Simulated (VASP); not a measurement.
# PtSe2 in VASP: further runs

PtSe2 is run at these levels: PBE, r2SCAN, HSE06; tasks: single point.

Program: VASP 6.6.1. These are calculated values, not measurements. Logs are shortened: lines on timing, memory, paths and dates and some standing lists are left out, and cuts for length are marked.

## (1) The cell of the first run

The cell holds a slab with vacuum, 3 atoms: a = 3.740 Å, b = 3.712 Å, c = 30.062 Å, α = 90.00°, β = 90.00°, γ = 120.25°.

## (2) Single point, PBE (uniaxial x strain +1.0%)

The input, INCAR:

```
ALGO = Normal ; DIPOL = 0.5 0.5 0.299
EDIFF = 1E-6 ; ENCUT = 520
GGA = PE ; IDIPOL = 3
ISIF = 2 ; ISMEAR = -1
LASPH = T ; LCHARG = F
LDIPOL = T ; LREAL = F
LWAVE = F ; NBANDS = 18
NELM = 60 ; PREC = Accurate
SIGMA = 0.02
```

The input, KPOINTS:

```
k-points
0
Gamma
  12 12 1
```

The input, POSCAR:

```
PtSe2
1.0
    3.7398150361      0.0000000000      0.0000000000
   -1.8699075181      3.2067077492      0.0000000000
    0.0000000000      0.0000000000     30.0620632936
Pt Se
1 2
Direct
    0.0000000000      0.0000000000      0.2993806484
    0.3343513511      0.6687027023      0.3429067235
    0.6656486489      0.3312972977      0.2558545732
```

Potentials or basis: VASP PAW PBE potentials, release 64 (Pt, Se).

On the command line:

```bash
cat potpaw_PBE.64/Pt/POTCAR potpaw_PBE.64/Se/POTCAR > POTCAR
mpirun -np 1 vasp_std > vasp.out
```

OUTCAR:

```text
EDIFF = 1E-6
   ENCUT = 520
   GGA = PE
   ISIF = 2
   ISMEAR = -1
   LASPH = T
   LREAL = F
   NELM = 60
   PREC = Accurate

 ion  position               nearest neighbor table
   1  0.000  0.000  0.299-   2 2.51   3 2.51   2 2.52   2 2.52   3 2.52   3 2.52
   2  0.334  0.669  0.343-   1 2.51   1 2.52   1 2.52
   3  0.666  0.331  0.256-   1 2.51   1 2.52   1 2.52

  Warning from LATTYP: Monoclinic adjustment (A1->A3, A2->A1, A3->A2)!
  LATTYP: Found a base centered orthorhombic cell.
 ALAT       =     3.7398150361
 B/A-ratio  =     1.7149017897
 C/A-ratio  =     8.0383823808

  Lattice vectors:

 A1 = (   1.8699075181,  -3.2067077492,   0.0000000000)
 A2 = (   1.8699075180,   3.2067077492,   0.0000000000)
 A3 = (   0.0000000000,   0.0000000000,  30.0620632936)

Analysis of symmetry for initial positions (statically):
=====================================================================
 Subroutine PRICEL returns:
 Original cell was already a primitive cell.

 Routine SETGRP: Setting up the symmetry group for a
 base centered orthorhombic supercell.

 Subroutine GETGRP returns: Found  4 space group operations
 (whereof  2 operations were pure point group operations)
 out of a pool of  8 trial point group operations.

The static configuration has the point symmetry C_1h.
 The point group associated with its full space group is C_2h.

Analysis of symmetry for dynamics (positions and initial velocities):
=====================================================================
 Subroutine PRICEL returns:
 Original cell was already a primitive cell.

 Routine SETGRP: Setting up the symmetry group for a
 base centered orthorhombic supercell.

 Subroutine GETGRP returns: Found  4 space group operations
 (whereof  2 operations were pure point group operations)
 out of a pool of  8 trial point group operations.

The dynamic configuration has the point symmetry C_1h.
 The point group associated with its full space group is C_2h.

 Subroutine INISYM returns: Found  4 space group operations
 (whereof  2 operations are pure point group operations),
 and found     1 'primitive' translations

----------------------------------------------------------------------------------------

                                     Primitive cell

  volume of cell :     360.5191

  direct lattice vectors                    reciprocal lattice vectors
     3.739815036  0.000000000  0.000000000     0.267392903  0.155923158  0.000000000
    -1.869907518  3.206707749  0.000000000     0.000000000  0.311846317  0.000000000
[... 94 lines left out ...]
   ISYM   =      2    0-nonsym 1-usesym 2-fastsym
   POTIM  = 0.5000    time-step for ionic-motion
   TEBEG  =    0.0;   TEEND  =   0.0 temperature during run
   PSTRESS=    0.0 pullay stress
   NELECT =      22.0000    total number of electrons
   NUPDOWN=      -1.0000    fix difference up-down
   EMIN   =  10.00;   EMAX   =-10.00  energy-range for DOS
   EFERMI =   0.00;   METHOD = LEGACY
   ISMEAR =    -1;   SIGMA  =   0.02  broadening in eV -4-tet -1-fermi 0-gaus
   EFERMI_NEDOS =   21; number of points for ismear=-14 and -15
   IALGO  =     38    algorithm
   IMIX   =      4    mixing-type and parameters
     AMIX     =   0.40;   BMIX     =  1.00
     AMIX_MAG =   1.60;   BMIX_MAG =  1.00
  volume/ion in A,a.u.               =     120.17       810.97
  Fermi-wavevector in a.u.,A,eV,Ry     =   0.644525  1.217975  5.652026  0.415412
  Thomas-Fermi vector in A             =   1.711882
   LORBIT       =      0    0 simple, 1 ext, 2 COOP (PROOUT), +10 PAW based schemes
   GGA     = PE    functional components
   LHFCALC =     F    Hartree Fock is set to
   AEXX    =    0.0000 exact exchange contribution
   IVDW    =     0    specifies the selected vdW correction
   LEPSILON=     F    determine dielectric tensor
   LRPA    =     F    only Hartree local field effects (RPA)
 non-spin polarized calculation
  energy-cutoff  :      520.00
  volume of cell :      360.52
 maximum number of plane-waves:      9752
   NGX = 13   NGY = 13   NGZ =111

 dipolmoment           0.000000      0.000000     -0.000002 electrons x Angstroem

 number of electron      22.0000000 magnetization

 dipolmoment           0.000000      0.000000      0.000003 electrons x Angstroem

 Free energy of the ion-electron system (eV)
  ---------------------------------------------------
  ext. energy  EPLUGINS =         0.00000000
  ---------------------------------------------------
  free energy    TOTEN  =       -14.28979462 eV

  energy without entropy =      -14.28979462  energy(sigma->0) =      -14.28979462

 E-fermi :  -3.3197     XC(G=0):  -2.2651

 val. band max:       -3.7903283231   @ k =   0.0000   0.0000   0.0000
 cond. band min:      -2.4262048879   @ k =   0.2500   0.0000   0.0000
 fundamental gap:      1.3641234351
 Fermi energy:        -3.3196580328

 k-point     1 :       0.0000    0.0000    0.0000
  band No.  band energies     occupation
      1     -17.8516      2.00000
      2     -16.0383      2.00000
      3      -8.9445      2.00000
      4      -8.9218      2.00000
      5      -8.9087      2.00000
      6      -6.7001      2.00000
[... 481 lines left out ...]
      5      -7.8455      2.00000
      6      -7.3828      2.00000
[... 10 lines left out ...]
     17       4.5307      0.00000
     18       4.6861      0.00000

 [... further k-points ...]

------------------------ aborting loop because EDIFF is reached ----------------------------------------

 vacuum level on the upper side and lower side of the slab       (xc-potential included)        -0.007        -0.007

  FORCE on cell =-STRESS in cart. coord.  units (eV):
  Direction    XX          YY          ZZ          XY          YZ          ZX
  --------------------------------------------------------------------------------------
  -------------------------------------------------------------------------------------
  Total        0.6296867      1.0324326      0.4231712     -0.0000000      0.0109502     -0.0000000
  in kB        2.7983808      4.5882177      1.8806085     -0.0000000      0.0486638     -0.0000000
  external PRESSURE =       3.0890690 kB  Pullay stress =       0.0000000 kB

 VOLUME and BASIS-vectors are now :
 -----------------------------------------------------------------------------
  energy-cutoff  :      520.00
  volume of cell :      360.52
      direct lattice vectors                 reciprocal lattice vectors
     3.739815036  0.000000000  0.000000000     0.267392903  0.155923158  0.000000000
    -1.869907518  3.206707749  0.000000000     0.000000000  0.311846317  0.000000000
     0.000000000  0.000000000 30.062063294     0.000000000  0.000000000  0.033264516

 POSITION                                       TOTAL-FORCE (eV/Angst)
 -----------------------------------------------------------------------------------
      0.00000      0.00000      9.00000         0.000000      0.000000      0.000000
     -0.00000      2.14433     10.30848        -0.000000      0.004227      0.167077
      1.86991      1.06237      7.69152         0.000000     -0.004227     -0.167077
 -----------------------------------------------------------------------------------
    total drift:                                0.000000     -0.000000      0.000049

  FREE ENERGIE OF THE ION-ELECTRON SYSTEM (eV)
  ---------------------------------------------------
  free  energy   TOTEN  =       -14.2897946222 eV

  energy  without entropy=      -14.2897946222  energy(sigma->0) =      -14.28979462

 vacuum level on the upper side and lower side of the slab         1.868         1.868
```

stdout:

```text
POSCAR found type information on POSCAR PtSe
 POSCAR found :  2 types and       3 ions
 scaLAPACK will be used
 LDA part: xc-table for (Slater+PW92), standard interpolation
 POSCAR, INCAR and KPOINTS ok, starting setup
 FFT: planning ... GRIDC
 FFT: planning ... GRID_SOFT
 FFT: planning ... GRID
 WAVECAR not read
 entering main loop
```

Wall time 15 min (1 thread of Intel Xeon 8259CL, shared host); peak memory 0.63 GiB.

What came out:

```yaml
Free_energy: -14.2898 eV
Largest_force: 0.167 eV/Å
Band_gap_on_the_k_mesh: 1.36 eV (least direct gap 1.61 eV)
```

Forces in eV/Å, atoms in the order of the input:
```
Pt   0.000  0.000  0.000
Se   0.000  0.004  0.167
Se   0.000 -0.004 -0.167
```

Caveat: the cell differs from its parent crystal (uniaxial x strain +1.0%); spin-orbit coupling is left out, which moves the levels of the heavy elements.

## (3) Single point, PBE (uniaxial x strain +2.0%)

The input, INCAR:

```
ALGO     = Normal         # electronic algorithm
DIPOL    = 0.5 0.5 0.299
EDIFF    = 1E-6           # SCF threshold, eV
ENCUT    = 520            # plane-wave cutoff, eV
GGA      = PE             # functional
IDIPOL   = 3            
ISIF     = 2              # what is computed and relaxed
ISMEAR   = -1             # smearing method
LASPH    = T              # aspherical terms in the spheres
LCHARG   = F              # write CHGCAR
LDIPOL   = T            
LREAL    = F              # projectors in reciprocal space
LWAVE    = F              # write WAVECAR
NBANDS   = 18             # bands
NELM     = 100            # most SCF steps
PREC     = Accurate       # precision mode
SIGMA    = 0.02           # smearing width, eV
```

KPOINTS is that of step 2.

The input, POSCAR:

```
PtSe2
1.0
    3.7768429078      0.0000000000      0.0000000000
   -1.8884214539      3.2067077492      0.0000000000
    0.0000000000      0.0000000000     30.0620632936
Pt Se
1 2
Direct
    0.0000000000      0.0000000000      0.2993806484
    0.3353125848      0.6706251695      0.3425868079
    0.6646874152      0.3293748305      0.2561744888
```

Potentials or basis: VASP PAW PBE potentials, release 64 (Pt, Se).

On the command line:

```bash
cat potpaw_PBE.64/Pt/POTCAR potpaw_PBE.64/Se/POTCAR > POTCAR
mpirun -np 1 vasp_std > vasp.out
```

It took 17 min on 1 thread of Intel Xeon 8259CL, shared host; peak memory 0.63 GiB.

Results (log left out):

```
Free energy            : -14.2903 eV
Largest force          : 0.159 eV/Å
Band gap on the k mesh : 1.34 eV (least direct gap 1.54 eV)
```

Forces on the atoms (eV/Å):
```
Pt   0.000  0.000  0.000
Se   0.000  0.008  0.158
Se   0.000 -0.008 -0.158
```

Levels at points of the mesh, in eV from the valence-band top:
```csv
k point,band 7,band 8,band 9,band 10,band 11,band 12,band 13,band 14,band 15,band 16
"(0.00, 0.00, 0.00)",-2.84,-1.24,-0.62,-0.14,0.00,2.93,2.93,4.49,5.19,5.54
"(0.50, 0.00, 0.00)",-2.38,-2.31,-2.01,-1.84,-1.44,2.33,2.71,4.72,6.21,7.61
"(0.00, 0.50, 0.00)",-2.35,-2.32,-2.00,-1.94,-1.34,2.38,2.66,4.60,6.07,7.65
```

Caveat: the cell differs from its parent crystal (uniaxial x strain +2.0%); spin-orbit coupling is left out, which moves the levels of the heavy elements.

## (4) Single point, r2SCAN (uniaxial x strain +1.0%)

The input, POSCAR:

```
PtSe2
1.0
    3.7398150361      0.0000000000      0.0000000000
   -1.8699075181      3.2067077492      0.0000000000
    0.0000000000      0.0000000000     30.0620632936
Pt Se
1 2
Direct
    0.0000000000      0.0000000000      0.2993806484
    0.3343513511      0.6687027023      0.3429067235
    0.6656486489      0.3312972977      0.2558545732
```

The input, INCAR.step1:

```
SYSTEM = PtSe2
PREC = Accurate
ENCUT = 520
ISMEAR = 0
SIGMA = 0.01
LREAL = .FALSE.
LASPH = .TRUE.
NELM = 100
LDIPOL = .TRUE.
IDIPOL = 3
DIPOL = 0.5 0.5 0.299
NBANDS = 18
GGA = PE
ALGO = Normal
EDIFF = 1E-4
LWAVE = .TRUE.
LCHARG = .FALSE.
```

The input, INCAR.step2:

```
SYSTEM = PtSe2
PREC = Accurate
ENCUT = 520
EDIFF = 1E-7
ISMEAR = 0
SIGMA = 0.01
LREAL = .FALSE.
LASPH = .TRUE.
NELM = 100
ALGO = Normal
ISIF = 2
LWAVE = .FALSE.
LCHARG = .FALSE.
LDIPOL = .TRUE.
IDIPOL = 3
DIPOL = 0.5 0.5 0.299
METAGGA = R2SCAN
LMIXTAU = .TRUE.
NBANDS = 18
ISTART = 1
```

The input, KPOINTS:

```
Automatic mesh
0
G
  12 12 1
  0 0 0
```

On the command line:

```bash
cat potpaw_PBE.64/Pt/POTCAR potpaw_PBE.64/Se/POTCAR > POTCAR
cp INCAR.step1 INCAR
mpirun -np 1 vasp_std > vasp.out
cp INCAR.step2 INCAR
mpirun -np 1 vasp_std > vasp.out
```

Wall time 57 min (1 thread of Intel Xeon 8259CL, shared host); peak memory 0.67 GiB.

Results (log left out):

```
Free energy            : -81.4403 eV
Largest force          : 0.009 eV/Å
Band gap on the k mesh : 1.58 eV (least direct gap 1.81 eV)
```

Forces on the atoms (eV/Å):
```
Pt   0.000  0.000  0.000
Se   0.000  0.000  0.009
Se   0.000  0.000 -0.009
```

Levels at points of the mesh, in eV from the valence-band top:
```
           k point  band 8  band 9  band 10  band 11  band 12  band 13  band 14  band 15
(0.00, 0.00, 0.00)   -1.29   -0.61    -0.07     0.00     3.15     3.15     5.26     5.85
(0.50, 0.00, 0.00)   -2.41   -2.07    -1.88    -1.47     2.59     2.91     5.14     6.82
(0.00, 0.50, 0.00)   -2.42   -2.03    -1.96    -1.42     2.61     2.89     5.07     6.74
```

Caveat: the cell differs from its parent crystal (uniaxial x strain +1.0%); the PAW data sets were made with another functional, which shifts forces and pressure a little; spin-orbit coupling is left out, which moves the levels of the heavy elements.

(Part 1 of 2 ends here.)
